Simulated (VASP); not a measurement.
Set up this calculation in VASP 6.6.1, as the native input.

```yaml
Task: single point
Functional: LDA
Potentials_or_basis: VASP PAW LDA potentials, release 64 (B, N)
Cutoff: 600 eV
k_mesh: 12 × 12 × 6
Occupations: gaussian, width 0.05 eV
Spin: no spin polarisation
Dipole_correction: no
Further_INCAR_settings: ALGO = Normal; EDIFF = 1e-06; NBANDS = 16
```

The structure of BN lies in POSCAR:

```
BN
1.0
    2.5028608097      0.0000000000      0.0000000000
   -1.2514304049      2.1675410433      0.0000000000
    0.0000000000      0.0000000000      4.2268550000
B N
2 2
Direct
    0.6666666667      0.3333333333      0.9997240000
    0.3333333333      0.6666666667      0.4997240000
    0.6666666667      0.3333333333      0.6252760000
    0.3333333333      0.6666666667      0.1252760000
```

The input as run:

INCAR

```
  ALGO = Normal
  EDIFF = 1E-6
  ENCUT = 600
  GGA_COMPAT = F
  ISIF = 2
  ISMEAR = 0
  LASPH = T
  LCHARG = F
  LREAL = F
  LWAVE = F
  NBANDS = 16
  NELM = 120
  PREC = Accurate
  SIGMA = 0.05
```

KPOINTS

```
k-points
0
Gamma
  12 12 6
```

Potentials or basis: VASP PAW LDA potentials, release 64 (B, N).

Command:

```console
$ cat potpaw_LDA.64/B/POTCAR potpaw_LDA.64/N/POTCAR > POTCAR
$ mpirun -np 1 vasp_std > vasp.out
```

Results of the run:

The pressure is 2.4 GPa. The largest force is 0.040 eV/Å and the band gap on the k mesh is 4.83 eV (least direct gap 7.98 eV).

Caveat: the stress differs along the axes, from -12 to 9 GPa.

It took 25 s on 1 thread of Intel Xeon 8481C (shared host), peak memory 0.14 GiB.
